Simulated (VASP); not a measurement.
# MgF2 (P4_2/mnm) in VASP: single point with PBEsol

Aim: the single point of MgF2 with PBEsol.

Program: VASP 6.6.1. These are calculated values, not measurements. Logs are shortened: lines on timing, memory, paths and dates and some standing lists are left out, and cuts for length are marked.

## Step 1: The cell of the first run

The structure is tetragonal, space group P4_2/mnm (No. 136). Conventional cell: a = 4.536 Å, b = 4.536 Å, c = 3.010 Å, α = 90.00°, β = 90.00°, γ = 90.00°. Mg (site symmetry mmm) has 6 F at 1.94 to 1.97 Å within 2.6 Å. Within 2.6 Å of F (site symmetry m2m) lie 3 Mg at 1.94 to 1.97 Å and 1 F at 2.53 Å.

## Step 2: Single point, PBEsol (10.32 Å³/atom)

Contents of INCAR:

```
SYSTEM = MgF2
ALGO = Normal ; EDIFF = 1E-6
ENCUT = 840 ; GGA = PS
GGA_COMPAT = .False. ; ISIF = 2
ISMEAR = 0 ; LASPH = .True.
LCHARG = .False. ; LREAL = .False.
LWAVE = .False. ; NBANDS = 33
NELM = 120 ; PREC = Accurate
SIGMA = 0.02
```

Contents of KPOINTS:

```
k-points
0
Gamma
  6 6 8
  0 0 0
```

Contents of POSCAR:

```
MgF2
1.0
    4.5361519697      0.0000000000      0.0000000000
    0.0000000000      4.5361519697      0.0000000000
    0.0000000000      0.0000000000      3.0101921113
Mg F
2 4
Direct
    0.0000000000      0.0000000000      0.0000000000
    0.5000000000      0.5000000000      0.5000000000
    0.3024383948      0.3024383948      0.0000000000
    0.1975616052      0.8024383948      0.5000000000
    0.6975616052      0.6975616052      0.0000000000
    0.8024383948      0.1975616052      0.5000000000
```

Potentials or basis: VASP PAW PBE potentials, release 64 (Mg_sv, F).

On the command line:

```bash
cat potpaw_PBE.64/Mg_sv/POTCAR potpaw_PBE.64/F/POTCAR > POTCAR
mpirun -np 1 vasp_std > vasp.out
```

OUTCAR:

```text
SYSTEM = MgF2
   EDIFF = 1E-6
   ENCUT = 840
   GGA = PS
   ISIF = 2
   ISMEAR = 0
   LASPH = .True.
   LREAL = .False.
   NELM = 120
   PREC = Accurate

 ion  position               nearest neighbor table
   1  0.000  0.000  0.000-   3 1.94   5 1.94   4 1.97   6 1.97   4 1.97   6 1.97
   2  0.500  0.500  0.500-   4 1.94   6 1.94   5 1.97   3 1.97   3 1.97   5 1.97
   3  0.302  0.302  0.000-   1 1.94   2 1.97   2 1.97
   4  0.198  0.802  0.500-   2 1.94   1 1.97   1 1.97
   5  0.698  0.698  0.000-   1 1.94   2 1.97   2 1.97
   6  0.802  0.198  0.500-   2 1.94   1 1.97   1 1.97

  LATTYP: Found a simple tetragonal cell.
 ALAT       =     4.5361519697
 C/A-ratio  =     0.6636003669

  Lattice vectors:

 A1 = (   4.5361519697,   0.0000000000,   0.0000000000)
 A2 = (   0.0000000000,   4.5361519697,   0.0000000000)
 A3 = (   0.0000000000,   0.0000000000,   3.0101921113)

Analysis of symmetry for initial positions (statically):
=====================================================================
 Subroutine PRICEL returns:
 Original cell was already a primitive cell.

 Routine SETGRP: Setting up the symmetry group for a
 simple tetragonal supercell.

 Subroutine GETGRP returns: Found 16 space group operations
 (whereof  8 operations were pure point group operations)
 out of a pool of 16 trial point group operations.

The static configuration has the point symmetry D_2h.
 The point group associated with its full space group is D_4h.

Analysis of symmetry for dynamics (positions and initial velocities):
=====================================================================
 Subroutine PRICEL returns:
 Original cell was already a primitive cell.

 Routine SETGRP: Setting up the symmetry group for a
 simple tetragonal supercell.

 Subroutine GETGRP returns: Found 16 space group operations
 (whereof  8 operations were pure point group operations)
 out of a pool of 16 trial point group operations.

The dynamic configuration has the point symmetry D_2h.
 The point group associated with its full space group is D_4h.

 Subroutine INISYM returns: Found 16 space group operations
 (whereof  8 operations are pure point group operations),
 and found     1 'primitive' translations

----------------------------------------------------------------------------------------

                                     Primitive cell

  volume of cell :      61.9397

  direct lattice vectors                    reciprocal lattice vectors
     4.536151970  0.000000000  0.000000000     0.220451168  0.000000000  0.000000000
     0.000000000  4.536151970  0.000000000     0.000000000  0.220451168  0.000000000
     0.000000000  0.000000000  3.010192111     0.000000000  0.000000000  0.332204711

  length of vectors
     4.536151970  4.536151970  3.010192111     0.220451168  0.220451168  0.332204711

  position of ions in fractional coordinates (direct lattice)
     0.000000000  0.000000000  0.000000000
     0.500000000  0.500000000  0.500000000
     0.302438395  0.302438395  0.000000000
     0.197561605  0.802438395  0.500000000
     0.697561605  0.697561605  0.000000000
     0.802438395  0.197561605  0.500000000

  ion indices of the primitive-cell ions
   primitive index   ion index
                 1           1
                 2           2
                 3           3
                 4           4
                 5           5
                 6           6

----------------------------------------------------------------------------------------

 KPOINTS: k-points

Automatic generation of k-mesh.
 Grid dimensions read from file:
 generate k-points for:    6    6    8

 Generating k-lattice:

  Cartesian coordinates                     Fractional coordinates (reciprocal lattice)
     0.036741861  0.000000000  0.000000000     0.166666667  0.000000000  0.000000000
     0.000000000  0.036741861  0.000000000     0.000000000  0.166666667  0.000000000
     0.000000000  0.000000000  0.041525589     0.000000000  0.000000000  0.125000000

  Length of vectors
     0.036741861  0.036741861  0.041525589

  Shift w.r.t. Gamma in fractional coordinates (k-lattice)
     0.000000000  0.000000000  0.000000000

 Subroutine IBZKPT returns following result:
 ===========================================

 Found     50 irreducible k-points:

 Following reciprocal coordinates:
            Coordinates               Weight
  0.000000  0.000000  0.000000      1.000000
  0.166667  0.000000  0.000000      4.000000
  0.333333  0.000000  0.000000      4.000000
  0.500000  0.000000  0.000000      2.000000
  0.166667  0.166667  0.000000      4.000000
  0.333333  0.166667  0.000000      8.000000
[... 16 lines left out ...]
  0.333333  0.000000  0.250000      8.000000
  0.500000  0.000000  0.250000      4.000000
 [... further k-points ...]
   k-points           NKPTS =     50   k-points in BZ     NKDIM =     50   number of bands    NBANDS=     33
   number of dos      NEDOS =    301   number of ions     NIONS =      6
   total plane-waves  NPLWV =  64512
   dimension x,y,z NGX =    48 NGY =   48 NGZ =   28
   dimension x,y,z NGXF=    96 NGYF=   96 NGZF=   56
   ions per type =               2   4
   NGX,Y,Z   is equivalent  to a cutoff of  17.59, 17.59, 15.46 a.u.
   NGXF,Y,Z  is equivalent  to a cutoff of  35.18, 35.18, 30.93 a.u.
 SYSTEM =  MgF2
   PREC   = accura    normal or accurate (medium, high low for compatibility)
   ISTART =      0    job   : 0-new  1-cont  2-samecut
   ICHARG =      2    charge: 1-file 2-atom 10-const
   ISPIN  =      1    spin polarized calculation?
   LNONCOLLINEAR =      F non collinear calculations
   LSORBIT =      F    spin-orbit coupling
   LASPH  =      T    aspherical Exc in radial PAW
   ENCUT  =  840.0 eV  61.74 Ry    7.86 a.u.  10.72 10.72  7.11*2*pi/ulx,y,z
   NELM   =    120;   NELMIN=  2; NELMDL= -5     # of ELM steps
   EDIFF  = 0.1E-05   stopping-criterion for ELM
   LREAL  =      F    real-space projection
   EDIFFG = 0.1E-04   stopping-criterion for IOM
   NSW    =      0    number of steps for IOM
   IBRION =     -1    ionic relax: 0-MD 1-quasi-New 2-CG
   NFREE  =      0    steps in history (QN), initial steepest desc. (CG)
   ISIF   =      2    stress and relaxation
   ISYM   =      2    0-nonsym 1-usesym 2-fastsym
   POTIM  = 0.5000    time-step for ionic-motion
   TEBEG  =    0.0;   TEEND  =   0.0 temperature during run
   PSTRESS=    0.0 pullay stress
   NELECT =      48.0000    total number of electrons
   NUPDOWN=      -1.0000    fix difference up-down
   EMIN   =  10.00;   EMAX   =-10.00  energy-range for DOS
   EFERMI =   0.00;   METHOD = LEGACY
   ISMEAR =     0;   SIGMA  =   0.02  broadening in eV -4-tet -1-fermi 0-gaus
   EFERMI_NEDOS =   21; number of points for ismear=-14 and -15
   IALGO  =     38    algorithm
   IMIX   =      4    mixing-type and parameters
     AMIX     =   0.40;   BMIX     =  1.00
     AMIX_MAG =   1.60;   BMIX_MAG =  1.00
  volume/ion in A,a.u.               =      10.32        69.67
  Fermi-wavevector in a.u.,A,eV,Ry     =   1.503715  2.841609 30.764920  2.261158
  Thomas-Fermi vector in A             =   2.614789
   LORBIT       =      0    0 simple, 1 ext, 2 COOP (PROOUT), +10 PAW based schemes
   GGA     = PS    functional components
   LHFCALC =     F    Hartree Fock is set to
   AEXX    =    0.0000 exact exchange contribution
   IVDW    =     0    specifies the selected vdW correction
   LEPSILON=     F    determine dielectric tensor
   LRPA    =     F    only Hartree local field effects (RPA)
 non-spin polarized calculation
 Gauss-broadening in eV      SIGMA  =   0.02
  energy-cutoff  :      840.00
  volume of cell :       61.94
 maximum number of plane-waves:      3472
 NGX is ok and might be reduce to    48

 number of electron      48.0000017 magnetization

 Free energy of the ion-electron system (eV)
  ---------------------------------------------------
  ext. energy  EPLUGINS =         0.00000000
  ---------------------------------------------------
  free energy    TOTEN  =       -32.43318942 eV

  energy without entropy =      -32.43318942  energy(sigma->0) =      -32.43318942

 E-fermi :  -1.0512     XC(G=0): -10.4363

 val. band max:       -1.1402625352   @ k =   0.0000   0.0000   0.0000
 cond. band min:       6.1497375370   @ k =   0.0000   0.0000   0.0000
 fundamental gap:      7.2900000722
 Fermi energy:        -1.0511922422

 k-point     1 :       0.0000    0.0000    0.0000
  band No.  band energies     occupation
      1     -71.3200      2.00000
      2     -71.3187      2.00000
      3     -38.3059      2.00000
      4     -38.3059      2.00000
      5     -38.2755      2.00000
      6     -38.2755      2.00000
[... 25 lines left out ...]
     32      17.9238      0.00000
     33      17.9238      0.00000

 k-point     2 :       0.1667    0.0000    0.0000
  band No.  band energies     occupation
      1     -71.3200      2.00000
      2     -71.3187      2.00000
      3     -38.3047      2.00000
      4     -38.3046      2.00000
      5     -38.2769      2.00000
      6     -38.2768      2.00000
[... 25 lines left out ...]
     32      17.6284      0.00000
     33      17.9764      0.00000

 k-point     3 :       0.3333    0.0000    0.0000
  band No.  band energies     occupation
      1     -71.3198      2.00000
      2     -71.3190      2.00000
      3     -38.3019      2.00000
      4     -38.3018      2.00000
      5     -38.2800      2.00000
      6     -38.2798      2.00000
[... 25 lines left out ...]
     32      17.1906      0.00000
     33      17.6690      0.00000

 k-point     4 :       0.5000    0.0000    0.0000
  band No.  band energies     occupation
      1     -71.3194      2.00000
      2     -71.3194      2.00000
      3     -38.3001      2.00000
      4     -38.3001      2.00000
      5     -38.2817      2.00000
      6     -38.2817      2.00000
[... 673 lines left out ...]
     32      16.5796      0.00000
     33      17.1604      0.00000

 k-point    23 :       0.3333    0.0000    0.2500
  band No.  band energies     occupation
      1     -71.3182      2.00000
      2     -71.3177      2.00000
      3     -38.3022      2.00000
      4     -38.2996      2.00000
      5     -38.2945      2.00000
      6     -38.2930      2.00000
[... 25 lines left out ...]
     32      15.8604      0.00000
     33      16.4974      0.00000

 k-point    24 :       0.5000    0.0000    0.2500
  band No.  band energies     occupation
      1     -71.3179      2.00000
      2     -71.3179      2.00000
      3     -38.3015      2.00000
      4     -38.3015      2.00000
      5     -38.2929      2.00000
      6     -38.2929      2.00000
[... 25 lines left out ...]
     32      15.4676      0.00000
     33      16.8469      0.00000

 [... further k-points ...]
[... 5 lines left out ...]
  --------------------------------------------------------------------------------------
  -------------------------------------------------------------------------------------
  Total        2.7176189      2.7176189      2.7978712      0.0000000      0.0000000      0.0000000
  in kB       70.2958573     70.2958573     72.3717192      0.0000000      0.0000000      0.0000000
  external PRESSURE =      70.9878113 kB  Pullay stress =       0.0000000 kB

 VOLUME and BASIS-vectors are now :
 -----------------------------------------------------------------------------
  energy-cutoff  :      840.00
  volume of cell :       61.94
      direct lattice vectors                 reciprocal lattice vectors
     4.536151970  0.000000000  0.000000000     0.220451168  0.000000000  0.000000000
     0.000000000  4.536151970  0.000000000     0.000000000  0.220451168  0.000000000
     0.000000000  0.000000000  3.010192111     0.000000000  0.000000000  0.332204711

 POSITION                                       TOTAL-FORCE (eV/Angst)
 -----------------------------------------------------------------------------------
      0.00000      0.00000      0.00000        -0.000000      0.000000      0.000000
      2.26808      2.26808      1.50510        -0.000000      0.000000      0.000000
      1.37191      1.37191      0.00000        -0.006301     -0.006301     -0.000000
      0.89617      3.63998      1.50510         0.006301     -0.006301      0.000000
      3.16425      3.16425      0.00000         0.006301      0.006301      0.000000
      3.63998      0.89617      1.50510        -0.006301      0.006301      0.000000
 -----------------------------------------------------------------------------------
    total drift:                               -0.000000     -0.000000      0.000000

  FREE ENERGIE OF THE ION-ELECTRON SYSTEM (eV)
  ---------------------------------------------------
  free  energy   TOTEN  =       -32.4331894238 eV

  energy  without entropy=      -32.4331894238  energy(sigma->0) =      -32.43318942
```

It took 2.3 min on 1 thread of Intel Xeon Platinum 8375C at 2.90GHz (Ice Lake), shared host; peak memory 0.33 GiB.

What came out:

- Free energy: -32.4332 eV
- Pressure: 7.1 GPa
- Largest force: 0.009 eV/Å
- Band gap on the k mesh: 7.29 eV

Forces on the atoms (eV/Å):
```
Mg   0.000  0.000  0.000
Mg   0.000  0.000  0.000
F   -0.006 -0.006  0.000
F    0.006 -0.006  0.000
F    0.006  0.006  0.000
F   -0.006  0.006  0.000
```

Caveat: the cell stands under pressure; the PAW data sets were made with another functional, which shifts forces and pressure a little. A k mesh can miss the band edges.
